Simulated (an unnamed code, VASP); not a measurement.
## KTaO3: VASP beside the unnamed code

Contents of INCAR:

```
PREC     = Accurate       # precision mode
ENCUT    = 600            # plane-wave cutoff, eV
EDIFF    = 1E-6           # SCF threshold, eV
ISMEAR   = 0              # smearing method
SIGMA    = 0.5            # smearing width, eV
LREAL    = F              # projectors in reciprocal space
LASPH    = T              # aspherical terms in the spheres
NELM     = 120            # most SCF steps
ALGO     = Normal         # electronic algorithm
ISIF     = 2              # what is computed and relaxed
LWAVE    = F              # write WAVECAR
LCHARG   = F              # write CHGCAR
GGA      = PS             # functional
NBANDS   = 27             # bands
GGA_COMPAT= F
```

KPOINTS

```
Automatic mesh
0
Gamma
  4 4 4
```

File POSCAR:

```
KTaO3
1.0
    3.9901309586      0.0000000000      0.0000000000
    0.0000000000      3.9901309586      0.0000000000
    0.0000000000      0.0000000000      3.9901309586
K Ta O
1 1 3
Direct
    0.5000000000      0.5000000000      0.5000000000
    0.0000000000      0.0000000000      0.0000000000
    0.5000000000      0.0000000000      0.0000000000
    0.0000000000      0.5000000000      0.0000000000
    0.0000000000      0.0000000000      0.5000000000
```

Input for the unnamed code:

```yaml
crystal:
  lattice:
    - [3.9901309586, 0.0, 0.0]
    - [0.0, 3.9901309586, 0.0]
    - [0.0, 0.0, 3.9901309586]
  atoms:
    - { symbol: K, position: [0.5, 0.5, 0.5] }
    - { symbol: Ta, position: [0.0, 0.0, 0.0] }
    - { symbol: O, position: [0.5, 0.0, 0.0] }
    - { symbol: O, position: [0.0, 0.5, 0.0] }
    - { symbol: O, position: [0.0, 0.0, 0.5] }
kpoints:
  mp_grid: { grid: [4, 4, 4] }
hamiltonian:
  xc: pbesol
scf:
  occupations: { method: gaussian, width: 0.5 }
  n_extra_bands: 5
output:
  forces: true
  stress: true
  eigenvalues: true
```

Alike in both runs: task single point; functional PBEsol; k mesh 4 × 4 × 4; occupations gaussian, width 0.5 eV; no spin polarisation.

|  | VASP | unnamed code |
| --- | --- | --- |
| version | VASP 6.6.1 | unnamed code |
| potentials or method | VASP PAW PBE potentials, release 64 (K_sv, Ta_pv, O) | plane waves |
| plane-wave cutoff (eV) | 600 | 420 |
| valence electrons in the cell | 38 | 40 |

The unnamed code gave:

* pressure (GPa): -0.7

Task: What did VASP give for the same quantities?

Result: Pressure (GPa): -0.1.

VASP's potentials were made for PBE, not for PBEsol. With one functional, cell and mesh, what is left measures potentials, basis and numerics. VASP's potentials hold 38 valence electrons a cell and the unnamed code's 40, so a difference there can come from the potentials and not from the codes.

Neither program's run includes spin-orbit coupling.

Cost of the runs:

|  | VASP | unnamed code |
| --- | --- | --- |
| wall time | not given | 0.72 s |
| run on | 1 core | 4 threads |
| processor | Intel Xeon 8259CL | Arm Neoverse V1 |
| launch command | `mpirun -np 1 vasp_std > vasp.out` | `dft run input.yaml --threads 4 --pin off --max-ram 4608MiB --backend cpu --events-out ev --progress --plain --runs-dir out` |

Each run was timed once on a host shared with other jobs, which can slow it. A time includes anything else that the run computed. The unnamed code was a development build.
